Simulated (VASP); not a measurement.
# Al in VASP: notebook

The runs below take Al through single point, with LDA.

Program: VASP 6.6.1. These are calculated values, not measurements. Logs are shortened: lines on timing, memory, paths and dates and some standing lists are left out, and cuts for length are marked.

## (1) The cell of the first run

The cell holds a slab with vacuum, 13 atoms: a = 5.634 Å, b = 5.634 Å, c = 20.032 Å, α = 90.00°, β = 90.00°, γ = 120.00°.

## (2) Single point, LDA

INCAR

```
SYSTEM = Al
PREC = Accurate
ENCUT = 520
EDIFF = 1E-6
ISMEAR = 0
SIGMA = 0.1
LREAL = .FALSE.
LASPH = .TRUE.
NELM = 80
ALGO = Normal
ISIF = 2
LWAVE = .FALSE.
LCHARG = .TRUE.
LDIPOL = .TRUE.
IDIPOL = 3
DIPOL = 0.5 0.5 0.330
LELF = .TRUE.
LVHAR = .TRUE.
LVACPOTAV = .TRUE.
NBANDS = 32
```

KPOINTS

```
regular mesh
0
G
  6 6 1
  0 0 0
```

POSCAR

```
Al
1.0
    5.6336864727      0.0000000000      0.0000000000
   -2.8168432363      4.8789156023      0.0000000000
    0.0000000000      0.0000000000     20.0321727095
Al
13
Direct
    0.3333333333      0.1666666667      0.1996787896
    0.3333333333      0.6666666666      0.1996787896
    0.8333333333      0.1666666666      0.1996787896
    0.8333333333      0.6666666666      0.1996787896
    0.1666666667      0.3333333334      0.3128097176
    0.1666666667      0.8333333333      0.3128097176
    0.6666666667      0.3333333333      0.3128097176
    0.6666666667      0.8333333333      0.3128097176
    0.0000000000      0.0000000000      0.4259234799
    0.0000000000      0.5000000000      0.4259234799
    0.5000000000      0.0000000000      0.4259234799
    0.5000000000      0.5000000000      0.4259234799
    0.0000000000      0.2500000000      0.5358259302
```

Potentials or basis: VASP PAW LDA potentials, release 64 (Al).

On the command line:

```sh
cat potpaw_LDA.64/Al/POTCAR > POTCAR
mpirun -np 1 vasp_std > vasp.out
```

OUTCAR:

```text
SYSTEM = Al
   PREC = Accurate
   ENCUT = 520
   EDIFF = 1E-6
   ISMEAR = 0
   LREAL = .FALSE.
   LASPH = .TRUE.
   NELM = 80
   ISIF = 2

 ion  position               nearest neighbor table
   1  0.333  0.167  0.200-   5 2.79   6 2.79   7 2.79   2 2.82   3 2.82   4 2.82   3 2.82   4 2.82
                             2 2.82
   2  0.333  0.667  0.200-   5 2.79   6 2.79   8 2.79   1 2.82   4 2.82   4 2.82   3 2.82   3 2.82
                             1 2.82
   3  0.833  0.167  0.200-   7 2.79   8 2.79   5 2.79   1 2.82   4 2.82   4 2.82   2 2.82   2 2.82
                             1 2.82
   4  0.833  0.667  0.200-   8 2.79   7 2.79   6 2.79   1 2.82   3 2.82   3 2.82   2 2.82   2 2.82
                             1 2.82
   5  0.167  0.333  0.313-  10 2.79  12 2.79   9 2.79   2 2.79   1 2.79   3 2.79   6 2.82   7 2.82
                             8 2.82   7 2.82   8 2.82   6 2.82
   6  0.167  0.833  0.313-  10 2.79  11 2.79   9 2.79   2 2.79   1 2.79   4 2.79   5 2.82   8 2.82
                             8 2.82   7 2.82   7 2.82   5 2.82
   7  0.667  0.333  0.313-  11 2.79  10 2.79  12 2.79   3 2.79   4 2.79   1 2.79   5 2.82   8 2.82
                             8 2.82   6 2.82   6 2.82   5 2.82
   8  0.667  0.833  0.313-  12 2.79   9 2.79  11 2.79   4 2.79   3 2.79   2 2.79   5 2.82   7 2.82
                             7 2.82   6 2.82   6 2.82   5 2.82
   9  0.000  0.000  0.426-  13 2.61   8 2.79   6 2.79   5 2.79  10 2.82  10 2.82  11 2.82  11 2.82
                            12 2.82  12 2.82
  10  0.000  0.500  0.426-  13 2.61   5 2.79   6 2.79   7 2.79   9 2.82   9 2.82  12 2.82  12 2.82
                            11 2.82  11 2.82
  11  0.500  0.000  0.426-   7 2.79   6 2.79   8 2.79  12 2.82  12 2.82   9 2.82   9 2.82  10 2.82
                            10 2.82  13 3.29
  12  0.500  0.500  0.426-   8 2.79   5 2.79   7 2.79  11 2.82  11 2.82  10 2.82  10 2.82   9 2.82
                             9 2.82  13 3.29
  13  0.000  0.250  0.536-   9 2.61  10 2.61  12 3.29  11 3.29

  LATTYP: Found a hexagonal cell.
 ALAT       =     5.6336864727
 C/A-ratio  =     3.5557840868

  Lattice vectors:

 A1 = (   5.6336864727,   0.0000000000,   0.0000000000)
 A2 = (  -2.8168432363,   4.8789156023,   0.0000000000)
 A3 = (   0.0000000000,   0.0000000000,  20.0321727095)

Analysis of symmetry for initial positions (statically):
=====================================================================
 Subroutine PRICEL returns:
 Original cell was already a primitive cell.

 Routine SETGRP: Setting up the symmetry group for a
 hexagonal supercell.

 Subroutine GETGRP returns: Found  2 space group operations
 (whereof  1 operations were pure point group operations)
 out of a pool of 24 trial point group operations.

The static configuration has the point symmetry C_1 .
 The point group associated with its full space group is C_1h.

Analysis of symmetry for dynamics (positions and initial velocities):
=====================================================================
 Subroutine PRICEL returns:
 Original cell was already a primitive cell.

 Routine SETGRP: Setting up the symmetry group for a
 hexagonal supercell.

 Subroutine GETGRP returns: Found  2 space group operations
 (whereof  1 operations were pure point group operations)
 out of a pool of 24 trial point group operations.

The dynamic configuration has the point symmetry C_1 .
 The point group associated with its full space group is C_1h.

 Subroutine INISYM returns: Found  2 space group operations
 (whereof  1 operations are pure point group operations),
 and found     1 'primitive' translations

----------------------------------------------------------------------------------------

                                     Primitive cell

  volume of cell :     550.6099

  direct lattice vectors                    reciprocal lattice vectors
     5.633686473  0.000000000  0.000000000     0.177503666  0.102481789  0.000000000
    -2.816843236  4.878915602  0.000000000     0.000000000  0.204963578  0.000000000
     0.000000000  0.000000000 20.032172709     0.000000000  0.000000000  0.049919697

  length of vectors
     5.633686473  5.633686473 20.032172709     0.204963578  0.204963578  0.049919697

  position of ions in fractional coordinates (direct lattice)
[... 53 lines left out ...]

 Found     13 irreducible k-points:

 Following reciprocal coordinates:
            Coordinates               Weight
  0.000000  0.000000  0.000000      1.000000
  0.166667 -0.000000  0.000000      2.000000
  0.000000  0.166667  0.000000      4.000000
  0.333333 -0.000000  0.000000      2.000000
  0.000000  0.333333  0.000000      4.000000
  0.500000 -0.000000  0.000000      1.000000
  0.000000  0.500000  0.000000      2.000000
  0.166667  0.166667  0.000000      4.000000
 -0.166667  0.333333  0.000000      2.000000
  0.333333  0.166667  0.000000      4.000000
 -0.166667  0.500000  0.000000      4.000000
  0.500000  0.333333  0.000000      4.000000
  0.333333  0.333333  0.000000      2.000000
   k-points           NKPTS =     13   k-points in BZ     NKDIM =     13   number of bands    NBANDS=     32
   number of dos      NEDOS =    301   number of ions     NIONS =     13
   total plane-waves  NPLWV = 264600
   dimension x,y,z NGX =    42 NGY =   42 NGZ =  150
   dimension x,y,z NGXF=    84 NGYF=   84 NGZF=  300
   ions per type =              13
   NGX,Y,Z   is equivalent  to a cutoff of  12.39, 12.39, 12.45 a.u.
   NGXF,Y,Z  is equivalent  to a cutoff of  24.79, 24.79, 24.90 a.u.
 SYSTEM =  Al
   PREC   = accura    normal or accurate (medium, high low for compatibility)
   ISTART =      0    job   : 0-new  1-cont  2-samecut
   ICHARG =      2    charge: 1-file 2-atom 10-const
   ISPIN  =      1    spin polarized calculation?
   LNONCOLLINEAR =      F non collinear calculations
   LSORBIT =      F    spin-orbit coupling
   LASPH  =      T    aspherical Exc in radial PAW
   ENCUT  =  520.0 eV  38.22 Ry    6.18 a.u.  10.47 10.47 37.25*2*pi/ulx,y,z
   NELM   =     80;   NELMIN=  2; NELMDL= -5     # of ELM steps
   EDIFF  = 0.1E-05   stopping-criterion for ELM
   LREAL  =      F    real-space projection
   EDIFFG = 0.1E-04   stopping-criterion for IOM
   NSW    =      0    number of steps for IOM
   IBRION =     -1    ionic relax: 0-MD 1-quasi-New 2-CG
   NFREE  =      0    steps in history (QN), initial steepest desc. (CG)
   ISIF   =      2    stress and relaxation
   ISYM   =      2    0-nonsym 1-usesym 2-fastsym
   POTIM  = 0.5000    time-step for ionic-motion
   TEBEG  =    0.0;   TEEND  =   0.0 temperature during run
   PSTRESS=    0.0 pullay stress
   NELECT =      39.0000    total number of electrons
   NUPDOWN=      -1.0000    fix difference up-down
   EMIN   =  10.00;   EMAX   =-10.00  energy-range for DOS
   EFERMI =   0.00;   METHOD = LEGACY
   ISMEAR =     0;   SIGMA  =   0.10  broadening in eV -4-tet -1-fermi 0-gaus
   EFERMI_NEDOS =   21; number of points for ismear=-14 and -15
   IALGO  =     38    algorithm
   IMIX   =      4    mixing-type and parameters
     AMIX     =   0.40;   BMIX     =  1.00
     AMIX_MAG =   1.60;   BMIX_MAG =  1.00
  volume/ion in A,a.u.               =      42.35       285.82
  Fermi-wavevector in a.u.,A,eV,Ry     =   0.677353  1.280011  6.242448  0.458807
  Thomas-Fermi vector in A             =   1.754936
   LORBIT       =      0    0 simple, 1 ext, 2 COOP (PROOUT), +10 PAW based schemes
   GGA     = CA    functional components
   LHFCALC =     F    Hartree Fock is set to
   AEXX    =    0.0000 exact exchange contribution
   IVDW    =     0    specifies the selected vdW correction
   LEPSILON=     F    determine dielectric tensor
   LRPA    =     F    only Hartree local field effects (RPA)
 non-spin polarized calculation
 Gauss-broadening in eV      SIGMA  =   0.10
  energy-cutoff  :      520.00
  volume of cell :      550.61
 maximum number of plane-waves:     14919
 NGX is ok and might be reduce to    42

 dipolmoment           0.000000      0.000000     -0.000861 electrons x Angstroem

 number of electron      39.0000001 magnetization

 dipolmoment           0.000000      0.000000      0.040638 electrons x Angstroem

 Free energy of the ion-electron system (eV)
  ---------------------------------------------------
  ext. energy  EPLUGINS =         0.00000000
  ---------------------------------------------------
  free energy    TOTEN  =       -50.20620868 eV

  energy without entropy =      -50.18987529  energy(sigma->0) =      -50.19804199

 E-fermi :   0.4106     XC(G=0):  -5.0430

 val. band max:        0.3303425479   @ k =   0.5000   0.3333   0.0000
 cond. band min:       0.4394514781   @ k =   0.1667   0.1667   0.0000
 fundamental gap:      0.1091089301
 Fermi energy:         0.4106098599

 k-point     1 :       0.0000    0.0000    0.0000
  band No.  band energies     occupation
      1     -10.4001      2.00000
      2      -8.7267      2.00000
      3      -6.2688      2.00000
      4      -4.4916      2.00000
      5      -4.3870      2.00000
      6      -4.3784      2.00000
[... 431 lines left out ...]
     30       3.5697      0.00000
     31       3.7831      0.00000
 [bands above 31 left out]

------------------------ aborting loop because EDIFF is reached ----------------------------------------

  FORCE on cell =-STRESS in cart. coord.  units (eV):
  Direction    XX          YY          ZZ          XY          YZ          ZX
  --------------------------------------------------------------------------------------
  -------------------------------------------------------------------------------------
  Total       -3.1883309     -2.7835513      1.4941140     -0.3505494      0.0477305      0.0826716
  in kB       -9.2774781     -8.0996411      4.3476069     -1.0200368      0.1388873      0.2405598
  external PRESSURE =      -4.3431708 kB  Pullay stress =       0.0000000 kB

 VOLUME and BASIS-vectors are now :
 -----------------------------------------------------------------------------
  energy-cutoff  :      520.00
  volume of cell :      550.61
      direct lattice vectors                 reciprocal lattice vectors
     5.633686473  0.000000000  0.000000000     0.177503666  0.102481789  0.000000000
    -2.816843236  4.878915602  0.000000000     0.000000000  0.204963578  0.000000000
     0.000000000  0.000000000 20.032172709     0.000000000  0.000000000  0.049919697

 POSITION                                       TOTAL-FORCE (eV/Angst)
 -----------------------------------------------------------------------------------
      1.40842      0.81315      4.00000        -0.022532      0.018712     -0.073997
      0.00000      3.25261      4.00000         0.004939     -0.028869     -0.073997
      4.22526      0.81315      4.00000         0.049413      0.028529     -0.128342
      2.81684      3.25261      4.00000         0.000866      0.000500     -0.125055
      0.00000      1.62631      6.26626        -0.006388     -0.003688     -0.062133
     -1.40842      4.06576      6.26626        -0.010142     -0.005856      0.126777
      2.81684      1.62631      6.26626        -0.011943     -0.042704      0.036136
      1.40842      4.06576      6.26626        -0.042954      0.011009      0.036136
      0.00000      0.00000      8.53217         0.121108     -0.305544     -0.161142
     -1.40842      2.43946      8.53217        -0.204055      0.257655     -0.161142
      2.81684      0.00000      8.53217         0.176498      0.101901      0.279259
      1.40842      2.43946      8.53217        -0.085780     -0.049525      0.310261
     -0.70421      1.21973     10.73376         0.030969      0.017880     -0.002760
 -----------------------------------------------------------------------------------
    total drift:                               -0.000035     -0.000020      0.000181

  FREE ENERGIE OF THE ION-ELECTRON SYSTEM (eV)
  ---------------------------------------------------
  free  energy   TOTEN  =       -50.2062086805 eV

  energy  without entropy=      -50.1898752925  energy(sigma->0) =      -50.19804199

 vacuum level on the upper side and lower side of the slab         4.866         4.599
```

It took 9.2 min on 1 thread of Intel Xeon Platinum 8259CL at 2.50GHz (Skylake/Cascade Lake), shared host; peak memory 0.49 GiB.

Results:

* Free energy: -50.2062 eV
* Largest force: 0.366 eV/Å
* Band gap on the k mesh: zero (an odd number of electrons rules out a gap without spin polarisation)

Forces in eV/Å, atoms in the order of the input:
```
Al  -0.023  0.019 -0.074
Al   0.005 -0.029 -0.074
Al   0.049  0.029 -0.128
Al   0.001  0.001 -0.125
Al  -0.006 -0.004 -0.062
Al  -0.010 -0.006  0.127
Al  -0.012 -0.043  0.036
Al  -0.043  0.011  0.036
Al   0.121 -0.306 -0.161
Al  -0.204  0.258 -0.161
Al   0.176  0.102  0.279
Al  -0.086 -0.050  0.310
Al   0.031  0.018 -0.003
```

(Continued in part 2 of 2.)

The gap in the log of VASP goes by the Fermi energy; the results here count the filled bands.